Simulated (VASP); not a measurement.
# TiC (Fm-3m) in VASP: elastic constants with PBEsol

Aim: the elastic constants of TiC with PBEsol.

Everything below comes from runs of VASP 6.6.1. Logs are shortened: lines on timing, memory, paths and dates and some standing lists are left out, and cuts for length are marked.

**1. The cell of the first run**

It takes space group Fm-3m (No. 225, cubic). Conventional cell: a = 4.244 Å, b = 4.244 Å, c = 4.244 Å, α = 90.00°, β = 90.00°, γ = 90.00°. Within 2.8 Å of Ti (site symmetry m-3m) lie 6 C at 2.12 Å. Within 2.8 Å of C (site symmetry m-3m) lie 6 Ti at 2.12 Å.

**2. Elastic constants, PBEsol**

The input, INCAR:

```
SYSTEM = TiC
PREC = Accurate
ENCUT = 600
EDIFF = 1E-8
ISMEAR = -1
SIGMA = 0.05
LREAL = .FALSE.
LASPH = .TRUE.
NELM = 120
ALGO = Normal
ISIF = 3
LWAVE = .FALSE.
LCHARG = .FALSE.
GGA = PS
NBANDS = 15
IBRION = 6
NFREE = 2
POTIM = 0.015
NSW = 1
GGA_COMPAT = .FALSE.
```

The input, KPOINTS:

```
Automatic mesh
0
G
  18 18 18
  0 0 0
```

The input, POSCAR:

```
TiC
1.0
    0.0000000000      2.1218896738      2.1218896738
    2.1218896738      0.0000000000      2.1218896738
    2.1218896738      2.1218896738      0.0000000000
Ti C
1 1
Direct
    0.0000000000      0.0000000000      0.0000000000
    0.5000000000      0.5000000000      0.5000000000
```

Potentials or basis: VASP PAW PBE potentials, release 64 (Ti_sv, C).

Started as:

```bash
> cat potpaw_PBE.64/Ti_sv/POTCAR potpaw_PBE.64/C/POTCAR > POTCAR
> mpirun -np 1 vasp_std > vasp.out
```

OUTCAR:

```text
SYSTEM = TiC
   PREC = Accurate
   ENCUT = 600
   EDIFF = 1E-8
   ISMEAR = -1
   LREAL = .FALSE.
   LASPH = .TRUE.
   NELM = 120
   ISIF = 3
   GGA = PS
   IBRION = 6
   NFREE = 2
   POTIM = 0.015
   NSW = 1

 ion  position               nearest neighbor table
   1  0.000  0.000  0.000-   2 2.12   2 2.12   2 2.12   2 2.12   2 2.12   2 2.12
   2  0.500  0.500  0.500-   1 2.12   1 2.12   1 2.12   1 2.12   1 2.12   1 2.12

  LATTYP: Found a face centered cubic cell.
 ALAT       =     4.2437793476

  Lattice vectors:

 A1 = (   0.0000000000,   2.1218896738,   2.1218896738)
 A2 = (   2.1218896738,   0.0000000000,   2.1218896738)
 A3 = (   2.1218896738,   2.1218896738,   0.0000000000)

Analysis of symmetry for initial positions (statically):
=====================================================================
 Subroutine PRICEL returns:
 Original cell was already a primitive cell.

 Routine SETGRP: Setting up the symmetry group for a
 face centered cubic supercell.

 Subroutine GETGRP returns: Found 48 space group operations
 (whereof 48 operations were pure point group operations)
 out of a pool of 48 trial point group operations.

The static configuration has the point symmetry O_h .

Analysis of symmetry for dynamics (positions and initial velocities):
=====================================================================
 Subroutine PRICEL returns:
 Original cell was already a primitive cell.

 Routine SETGRP: Setting up the symmetry group for a
 face centered cubic supercell.

 Subroutine GETGRP returns: Found 48 space group operations
 (whereof 48 operations were pure point group operations)
 out of a pool of 48 trial point group operations.

The dynamic configuration has the point symmetry O_h .

 Subroutine INISYM returns: Found 48 space group operations
 (whereof 48 operations are pure point group operations),
 and found     1 'primitive' translations

----------------------------------------------------------------------------------------

                                     Primitive cell
[... 767 lines left out ...]
  ---------------------------------------------------
  free energy    TOTEN  =       -19.78047152 eV

  energy without entropy =      -19.77804815  energy(sigma->0) =      -19.77925984

 E-fermi :  10.0400     XC(G=0): -13.1810

 val. band max:       10.0155575552   @ k =   0.4444   0.4444   0.0000
 cond. band min:      10.0691065823   @ k =   0.5000   0.5000   0.0000
 fundamental gap:      0.0535490271
 Fermi energy:        10.0400336775

 k-point     1 :       0.0000    0.0000    0.0000
  band No.  band energies     occupation
      1     -46.1153      2.00000
      2     -22.2056      2.00000
      3     -22.2056      2.00000
      4     -22.2056      2.00000
      5      -2.6129      2.00000
      6      10.7101      0.00000
      7      10.7101      0.00000
      8      10.7191      0.00000
      9      11.7128      0.00000
     10      11.8312      0.00000
     11      11.8312      0.00000
     12      11.8950      0.00000
     13      12.0057      0.00000
     14      21.4401      0.00000
[... 444 lines left out ...]
  FREE ENERGIE OF THE ION-ELECTRON SYSTEM (eV)
  ---------------------------------------------------
  free  energy   TOTEN  =       -19.7804715189 eV

  energy  without entropy=      -19.7780481544  energy(sigma->0) =      -19.77925984

 INTERNAL STRAIN TENSORS FROM STRAINED CELLS
 ============================================

 INTERNAL STRAIN TENSOR FOR ION    1 for displacements in x,y,z  (eV/Angst):
          X           Y           Z          XY          YZ          ZX
  --------------------------------------------------------------------------------
  x     0.00000     0.00000    -0.00000     0.00000    -0.00000    -0.00000
  y    -0.00000    -0.00000     0.00000     0.00000     0.00000    -0.00000
  z     0.00000    -0.00000     0.00000    -0.00000    -0.00000    -0.00000

 INTERNAL STRAIN TENSORS FROM DISPLACED ATOMS
 ============================================

 INTERNAL STRAIN TENSOR FOR ION    1 for displacements in x,y,z  (eV/Angst):
          X           Y           Z          XY          YZ          ZX
  --------------------------------------------------------------------------------
  x     0.00000     0.00000     0.00000     0.00000     0.00000     0.00000
  y     0.00000     0.00000     0.00000     0.00000     0.00000     0.00000
  z     0.00000     0.00000     0.00000     0.00000     0.00000     0.00000

 INTERNAL STRAIN TENSOR FOR ION    2 for displacements in x,y,z  (eV/Angst):
          X           Y           Z          XY          YZ          ZX
  --------------------------------------------------------------------------------
  x     0.00000     0.00000     0.00000     0.00000     0.00000     0.00000
  y     0.00000     0.00000     0.00000     0.00000     0.00000     0.00000
  z     0.00000     0.00000     0.00000     0.00000     0.00000     0.00000

 Eigenvectors and eigenvalues of the dynamical matrix
 ----------------------------------------------------

   1 f  =   17.190225 THz   108.009367 2PiTHz  573.404172 cm-1    71.093025 meV
             X         Y         Z           dx          dy          dz
      0.000000  0.000000  0.000000    -0.447921    0.000000   -0.000000
      2.121890  2.121890  2.121890     0.894073    0.000000   -0.000000
[... 21 lines left out ...]
   6 f/i=    0.001835 THz     0.011529 2PiTHz    0.061205 cm-1     0.007588 meV
             X         Y         Z           dx          dy          dz
      0.000000  0.000000  0.000000    -0.207505   -0.865317    0.086806
      2.121890  2.121890  2.121890    -0.103958   -0.433514    0.043489

--------------------------------------------------------------------------------------------------------

 ELASTIC MODULI CONTR FROM IONIC RELAXATION (kBar)
 Direction    XX          YY          ZZ          XY          YZ          ZX
 --------------------------------------------------------------------------------
 XX           0.0000      0.0000      0.0000      0.0000      0.0000      0.0000
 YY           0.0000      0.0000      0.0000      0.0000      0.0000      0.0000
 ZZ           0.0000      0.0000      0.0000      0.0000      0.0000      0.0000
 XY           0.0000      0.0000      0.0000      0.0000      0.0000      0.0000
 YZ           0.0000      0.0000      0.0000      0.0000      0.0000      0.0000
 ZX           0.0000      0.0000      0.0000      0.0000      0.0000      0.0000
 --------------------------------------------------------------------------------

 TOTAL ELASTIC MODULI (kBar)
 Direction    XX          YY          ZZ          XY          YZ          ZX
 --------------------------------------------------------------------------------
 XX        6304.6236   1268.4728   1268.4728     -0.0000     -0.0000     -0.0000
 YY        1268.4728   6304.6236   1268.4728     -0.0000      0.0000      0.0000
 ZZ        1268.4728   1268.4728   6304.6236     -0.0000     -0.0000     -0.0000
 XY          -0.0000     -0.0000     -0.0000   1754.2537     -0.0000      0.0000
 YZ          -0.0000      0.0000     -0.0000     -0.0000   1754.2537      0.0000
 ZX          -0.0000      0.0000     -0.0000      0.0000      0.0000   1754.2537
 --------------------------------------------------------------------------------
```

OSZICAR:

```text
N       E                     dE             d eps       ncg     rms          rms(c)
DAV:   1     0.126291038249E+03    0.12629E+03   -0.87710E+03  5857   0.143E+03
DAV:   2    -0.169342909684E+02   -0.14323E+03   -0.13404E+03  6214   0.356E+02
DAV:   3    -0.247678388303E+02   -0.78335E+01   -0.76937E+01  7611   0.805E+01
[... 216 lines left out ...]
DAV:   4    -0.197804714591E+02   -0.10132E-04   -0.10759E-04 16759   0.818E-02    0.172E-02
DAV:   5    -0.197804714596E+02   -0.42087E-09   -0.12210E-06 20292   0.167E-02    0.853E-03
DAV:   6    -0.197804714825E+02   -0.22997E-07   -0.53569E-07 17788   0.116E-02    0.189E-03
DAV:   7    -0.197804715136E+02   -0.31052E-07   -0.78429E-08 16395   0.287E-03    0.142E-03
DAV:   8    -0.197804715189E+02   -0.53294E-08   -0.37796E-09 10210   0.141E-03
  17 F= -.19780472E+02 E0= -.19779260E+02  d E =-.242336E-02
```

Wall time 20 min (1 thread of Intel Xeon 6975P-C (Granite Rapids), shared host); peak memory 0.95 GiB.

What came out:

```yaml
Elastic_constants_C11_C12_C44: 641, 137, 175 GPa
Voigt_bulk_modulus: 305 GPa
Highest_phonon_frequency_at_Γ: 573 cm⁻¹
```

Phonon frequencies in cm⁻¹ (negative: imaginary):
```
              q point        frequencies
(0.000, 0.000, 0.000)  0 0 0 573 573 573
```

Elastic tensor in Voigt notation (GPa, in the Cartesian axes of the cell as first typed):
```
641 137 137   0   0   0
137 641 137   0   0   0
137 137 641   0   0   0
  0   0   0 175   0   0
  0   0   0   0 175   0
  0   0   0   0   0 175
```

Clamped-ion elastic tensor (GPa):
```
641 137 137   0   0   0
137 641 137   0   0   0
137 137 641   0   0   0
  0   0   0 175   0   0
  0   0   0   0 175   0
  0   0   0   0   0 175
```

On the elastic constants: the cell is under a pressure of 10.1 GPa, the mean of the first three numbers on OUTCAR's first "in kB" line. With IBRION = 6, VASP's tables follow a convention in which the nine constants of the upper-left block (C11, C12, …, C33) lack the cell's pressure, while stability, moduli and sound speeds follow from the slopes of stress against strain, which include it. So 10.1 GPa was added to those nine, and the others, such as C44, are unchanged. That makes C11 641 GPa in place of 630, and the Voigt bulk modulus 305 GPa in place of 295. The table in the OUTCAR excerpt is as VASP printed it.

Caveat: the cell is under stress, which shifts elastic constants; the PAW data sets were made with another functional, which shifts forces and pressure a little.
